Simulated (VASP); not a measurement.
# B3Pd (P-3m1) in VASP: notebook

Runs on B3Pd. Level: PBE. Tasks: single point, relaxation of cell and atoms.

All numbers are computed with VASP 6.6.1; they aren't measurements. Logs are shortened: lines on timing, memory, paths and dates and some standing lists are left out, and cuts for length are marked.

**1. The cell of the first run**

The structure is trigonal, space group P-3m1 (No. 164). The conventional cell has a = 2.862 Å, b = 2.862 Å, c = 4.635 Å, α = 90.00°, β = 90.00°, γ = 120.00°. Within 2.4 Å of B (site symmetry -3m) lie 6 B at 1.76 Å and 2 Pd at 2.32 Å. Within 2.4 Å of B (site symmetry 3m) lie 6 B at 1.76 to 2.06 Å and 3 Pd at 2.37 Å. Within 3.1 Å of Pd (site symmetry -3m) lie 8 B at 2.32 to 2.37 Å and 6 Pd at 2.86 Å.

**2. Single point, PBE (8.22 Å³/atom)**

File INCAR:

```
  PREC = Accurate
  ENCUT = 500
  EDIFF = 1E-6
  ISMEAR = 0
  SIGMA = 0.1
  LREAL = F
  LASPH = T
  NELM = 120
  ALGO = Normal
  ISIF = 2
  LWAVE = F
  LCHARG = F
  GGA = PE
  NBANDS = 18
  GGA_COMPAT = F
```

File KPOINTS:

```
Automatic mesh
0
Gamma
  12 12 8
```

File POSCAR:

```
B3Pd
1.0
    2.8624420289      0.0000000000      0.0000000000
   -1.4312210144      2.4789475139      0.0000000000
    0.0000000000      0.0000000000      4.6346273386
B Pd
3 1
Direct
    0.0000000000      0.0000000000      0.5000000000
    0.3333333333      0.6666666667      0.6333691022
    0.6666666667      0.3333333333      0.3666308978
    0.0000000000      0.0000000000      0.0000000000
```

Potentials or basis: VASP PAW PBE potentials, release 64 (B, Pd).

On the command line:

```
cat potpaw_PBE.64/B/POTCAR potpaw_PBE.64/Pd/POTCAR > POTCAR
mpirun -np 1 vasp_std > vasp.out
```

OUTCAR:

```text
PREC = Accurate
   ENCUT = 500
   EDIFF = 1E-6
   ISMEAR = 0
   LREAL = F
   LASPH = T
   NELM = 120
   ISIF = 2
   GGA = PE

 ion  position               nearest neighbor table
   1  0.000  0.000  0.500-   2 1.76   3 1.76   2 1.76   3 1.76   3 1.76   2 1.76   4 2.32   4 2.32

   2  0.333  0.667  0.633-   1 1.76   1 1.76   1 1.76   3 2.06   3 2.06   3 2.06   4 2.37   4 2.37
                             4 2.37
   3  0.667  0.333  0.367-   1 1.76   1 1.76   1 1.76   2 2.06   2 2.06   2 2.06   4 2.37   4 2.37
                             4 2.37
   4  0.000  0.000  0.000-   1 2.32   1 2.32   3 2.37   2 2.37   2 2.37   3 2.37   3 2.37   2 2.37

  LATTYP: Found a hexagonal cell.
 ALAT       =     2.8624420289
 C/A-ratio  =     1.6191165766

  Lattice vectors:

 A1 = (   2.8624420289,   0.0000000000,   0.0000000000)
 A2 = (  -1.4312210144,   2.4789475139,   0.0000000000)
 A3 = (   0.0000000000,   0.0000000000,   4.6346273386)

Analysis of symmetry for initial positions (statically):
=====================================================================
 Subroutine PRICEL returns:
 Original cell was already a primitive cell.

 Routine SETGRP: Setting up the symmetry group for a
 hexagonal supercell.

 Subroutine GETGRP returns: Found 12 space group operations
 (whereof 12 operations were pure point group operations)
 out of a pool of 24 trial point group operations.

The static configuration has the point symmetry D_3d.

Analysis of symmetry for dynamics (positions and initial velocities):
=====================================================================
 Subroutine PRICEL returns:
 Original cell was already a primitive cell.

 Routine SETGRP: Setting up the symmetry group for a
 hexagonal supercell.

 Subroutine GETGRP returns: Found 12 space group operations
 (whereof 12 operations were pure point group operations)
 out of a pool of 24 trial point group operations.

The dynamic configuration has the point symmetry D_3d.

 Subroutine INISYM returns: Found 12 space group operations
 (whereof 12 operations are pure point group operations),
 and found     1 'primitive' translations

----------------------------------------------------------------------------------------

                                     Primitive cell

  volume of cell :      32.8866

  direct lattice vectors                    reciprocal lattice vectors
     2.862442029  0.000000000  0.000000000     0.349352053  0.201698502  0.000000000
    -1.431221014  2.478947514  0.000000000     0.000000000  0.403397004  0.000000000
     0.000000000  0.000000000  4.634627339     0.000000000  0.000000000  0.215767078

  length of vectors
     2.862442029  2.862442029  4.634627339     0.403397004  0.403397004  0.215767078

  position of ions in fractional coordinates (direct lattice)
     0.000000000  0.000000000  0.500000000
     0.333333333  0.666666667  0.633369102
     0.666666667  0.333333333  0.366630898
     0.000000000  0.000000000  0.000000000

  ion indices of the primitive-cell ions
   primitive index   ion index
                 1           1
                 2           2
                 3           3
                 4           4

----------------------------------------------------------------------------------------

 KPOINTS: Automatic mesh

Automatic generation of k-mesh.
 Grid dimensions read from file:
 generate k-points for:   12   12    8

 Generating k-lattice:

  Cartesian coordinates                     Fractional coordinates (reciprocal lattice)
     0.029112671  0.016808208  0.000000000     0.083333333  0.000000000  0.000000000
     0.000000000  0.033616417  0.000000000     0.000000000  0.083333333  0.000000000
     0.000000000  0.000000000  0.026970885     0.000000000  0.000000000  0.125000000

  Length of vectors
     0.033616417  0.033616417  0.026970885

  Shift w.r.t. Gamma in fractional coordinates (k-lattice)
     0.000000000  0.000000000  0.000000000

 Subroutine IBZKPT returns following result:
 ===========================================

 Found    131 irreducible k-points:

 Following reciprocal coordinates:
            Coordinates               Weight
  0.000000  0.000000  0.000000      1.000000
  0.083333  0.000000  0.000000      6.000000
  0.166667 -0.000000  0.000000      6.000000
  0.250000 -0.000000  0.000000      6.000000
  0.333333 -0.000000  0.000000      6.000000
  0.416667 -0.000000  0.000000      6.000000
[... 16 lines left out ...]
  0.166667 -0.000000  0.125000      6.000000
  0.000000  0.166667  0.125000      6.000000
 [... further k-points ...]
   k-points           NKPTS =    131   k-points in BZ     NKDIM =    131   number of bands    NBANDS=     18
   number of dos      NEDOS =    301   number of ions     NIONS =      4
   total plane-waves  NPLWV =  20736
   dimension x,y,z NGX =    24 NGY =   24 NGZ =   36
   dimension x,y,z NGXF=    48 NGYF=   48 NGZF=   72
   ions per type =               3   1
   NGX,Y,Z   is equivalent  to a cutoff of  13.94, 13.94, 12.91 a.u.
   NGXF,Y,Z  is equivalent  to a cutoff of  27.88, 27.88, 25.83 a.u.
 SYSTEM =  unknown system
   PREC   = accura    normal or accurate (medium, high low for compatibility)
   ISTART =      0    job   : 0-new  1-cont  2-samecut
   ICHARG =      2    charge: 1-file 2-atom 10-const
   ISPIN  =      1    spin polarized calculation?
   LNONCOLLINEAR =      F non collinear calculations
   LSORBIT =      F    spin-orbit coupling
   LASPH  =      T    aspherical Exc in radial PAW
   ENCUT  =  500.0 eV  36.75 Ry    6.06 a.u.   5.22  5.22  8.45*2*pi/ulx,y,z
   NELM   =    120;   NELMIN=  2; NELMDL= -5     # of ELM steps
   EDIFF  = 0.1E-05   stopping-criterion for ELM
   LREAL  =      F    real-space projection
[... 7 lines left out ...]
   TEBEG  =    0.0;   TEEND  =   0.0 temperature during run
   PSTRESS=    0.0 pullay stress
   NELECT =      19.0000    total number of electrons
   NUPDOWN=      -1.0000    fix difference up-down
   EMIN   =  10.00;   EMAX   =-10.00  energy-range for DOS
   EFERMI =   0.00;   METHOD = LEGACY
   ISMEAR =     0;   SIGMA  =   0.10  broadening in eV -4-tet -1-fermi 0-gaus
   EFERMI_NEDOS =   21; number of points for ismear=-14 and -15
   IALGO  =     38    algorithm
   IMIX   =      4    mixing-type and parameters
     AMIX     =   0.40;   BMIX     =  1.00
     AMIX_MAG =   1.60;   BMIX_MAG =  1.00
  volume/ion in A,a.u.               =       8.22        55.48
  Fermi-wavevector in a.u.,A,eV,Ry     =   1.363494  2.576629 25.294790  1.859115
  Thomas-Fermi vector in A             =   2.489892
   LORBIT       =      0    0 simple, 1 ext, 2 COOP (PROOUT), +10 PAW based schemes
   GGA     = PE    functional components
   LHFCALC =     F    Hartree Fock is set to
   AEXX    =    0.0000 exact exchange contribution
   IVDW    =     0    specifies the selected vdW correction
   LEPSILON=     F    determine dielectric tensor
   LRPA    =     F    only Hartree local field effects (RPA)
 non-spin polarized calculation
 Gauss-broadening in eV      SIGMA  =   0.10
  energy-cutoff  :      500.00
  volume of cell :       32.89
 maximum number of plane-waves:       856
 NGX is ok and might be reduce to    24

 number of electron      18.9999998 magnetization

 Free energy of the ion-electron system (eV)
  ---------------------------------------------------
  ext. energy  EPLUGINS =         0.00000000
  ---------------------------------------------------
  free energy    TOTEN  =       -24.63430068 eV

  energy without entropy =      -24.62751542  energy(sigma->0) =      -24.63090805

 E-fermi :   9.9927     XC(G=0): -12.9406

 val. band max:        9.9744282269   @ k =  -0.0833   0.5000   0.3750
 cond. band min:       9.9931156339   @ k =   0.4167  -0.0000   0.2500
 fundamental gap:      0.0186874070
 Fermi energy:         9.9927058050

 k-point     1 :       0.0000    0.0000    0.0000
  band No.  band energies     occupation
      1      -6.3770      2.00000
      2       1.6377      2.00000
      3       3.0426      2.00000
      4       5.9997      2.00000
      5       5.9997      2.00000
      6       6.4318      2.00000
[... 10 lines left out ...]
     17      20.8761      0.00000
     18      21.4930      0.00000

 k-point     2 :       0.0833    0.0000    0.0000
  band No.  band energies     occupation
      1      -6.2466      2.00000
      2       1.6979      2.00000
      3       3.2261      2.00000
      4       5.8294      2.00000
      5       6.0733      2.00000
      6       6.3689      2.00000
[... 10 lines left out ...]
     17      21.5948      0.00000
     18      21.9040      0.00000

 k-point     3 :       0.1667   -0.0000    0.0000
  band No.  band energies     occupation
      1      -5.8565      2.00000
      2       1.8710      2.00000
      3       3.7168      2.00000
      4       5.0297      2.00000
      5       6.1486      2.00000
      6       6.1734      2.00000
[... 10 lines left out ...]
     17      21.8735      0.00000
     18      22.8020      0.00000

 k-point     4 :       0.2500   -0.0000    0.0000
  band No.  band energies     occupation
      1      -5.2104      2.00000
      2       2.1290      2.00000
      3       3.3873      2.00000
      4       4.2509      2.00000
      5       5.8849      2.00000
      6       6.1586      2.00000
[... 375 lines left out ...]
      4       5.7734      2.00000
      5       6.1383      2.00000
      6       6.5833      2.00000
[... 10 lines left out ...]
     17      21.5874      0.00000
     18      21.7758      0.00000

 k-point    23 :       0.1667   -0.0000    0.1250
  band No.  band energies     occupation
      1      -5.8101      2.00000
      2       1.4799      2.00000
      3       3.8638      2.00000
      4       5.1431      2.00000
      5       5.9218      2.00000
      6       6.2603      2.00000
[... 10 lines left out ...]
     17      21.7314      0.00000
     18      22.6819      0.00000

 k-point    24 :       0.0000    0.1667    0.1250
  band No.  band energies     occupation
      1      -5.8106      2.00000
      2       1.4486      2.00000
      3       3.9755      2.00000
      4       5.0535      2.00000
      5       6.1327      2.00000
      6       6.3851      2.00000
[... 10 lines left out ...]
     17      21.9576      0.00000
     18      22.5939      0.00000

 [... further k-points ...]

------------------------ aborting loop because EDIFF is reached ----------------------------------------

  FORCE on cell =-STRESS in cart. coord.  units (eV):
  Direction    XX          YY          ZZ          XY          YZ          ZX
  --------------------------------------------------------------------------------------
  -------------------------------------------------------------------------------------
  Total        1.6128753      1.6128753      1.6234863      0.0000000      0.0000000     -0.0000000
  in kB       78.5764695     78.5764695     79.0934206      0.0000000      0.0000000     -0.0000000
  external PRESSURE =      78.7487865 kB  Pullay stress =       0.0000000 kB

 VOLUME and BASIS-vectors are now :
 -----------------------------------------------------------------------------
  energy-cutoff  :      500.00
  volume of cell :       32.89
      direct lattice vectors                 reciprocal lattice vectors
     2.862442029  0.000000000  0.000000000     0.349352053  0.201698502  0.000000000
    -1.431221014  2.478947514  0.000000000     0.000000000  0.403397004  0.000000000
     0.000000000  0.000000000  4.634627339     0.000000000  0.000000000  0.215767078

 POSITION                                       TOTAL-FORCE (eV/Angst)
 -----------------------------------------------------------------------------------
      0.00000      0.00000      2.31731         0.000000      0.000000      0.000000
     -0.00000      1.65263      2.93543        -0.000000      0.000000     -0.002513
      1.43122      0.82632      1.69920         0.000000      0.000000      0.002513
      0.00000      0.00000      0.00000         0.000000      0.000000      0.000000
 -----------------------------------------------------------------------------------
    total drift:                                0.000000      0.000000      0.000000

  FREE ENERGIE OF THE ION-ELECTRON SYSTEM (eV)
  ---------------------------------------------------
  free  energy   TOTEN  =       -24.6343006820 eV

  energy  without entropy=      -24.6275154232  energy(sigma->0) =      -24.63090805
```

Wall time 58 s (1 thread of Intel Xeon (Emerald Rapids), shared host); peak memory 0.21 GiB.

Results:

* Free energy: -24.6343 eV
* Pressure: 7.9 GPa
* Band gap on the k mesh: zero (an odd number of electrons rules out a gap without spin polarisation)

Forces in eV/Å, atoms in the order of the input:
```
B    0.000  0.000  0.000
B    0.000  0.000 -0.003
B    0.000  0.000  0.003
Pd   0.000  0.000  0.000
```

Levels at points of the mesh, in eV from the Fermi level:
```
           k point  band 6  band 7  band 8  band 9  band 10  band 11  band 12  band 13  band 14  band 15
(0.00, 0.00, 0.00)   -3.56   -2.97   -2.97   -0.81    -0.81     1.54     1.54     6.12     9.45    10.58
(0.50, 0.00, 0.00)   -4.52   -3.72   -2.41   -1.48    -1.00     2.52     3.00     6.02     6.44     7.57
(0.00, 0.00, 0.50)   -3.34   -3.34   -1.27    0.33     0.33     0.88     0.88     5.23     9.11     9.98
(0.50, 0.00, 0.50)   -4.50   -4.48   -1.96   -1.48     0.22     2.65     4.13     5.65     6.91     8.35
```

Caveat: the cell stands under pressure; an odd number of electrons without spin polarisation forces a metal; a magnetic or distorted state may lie lower.

(Part 1 of 2 ends here.)

The gap in the log of VASP goes by the Fermi energy; the results here count the filled bands.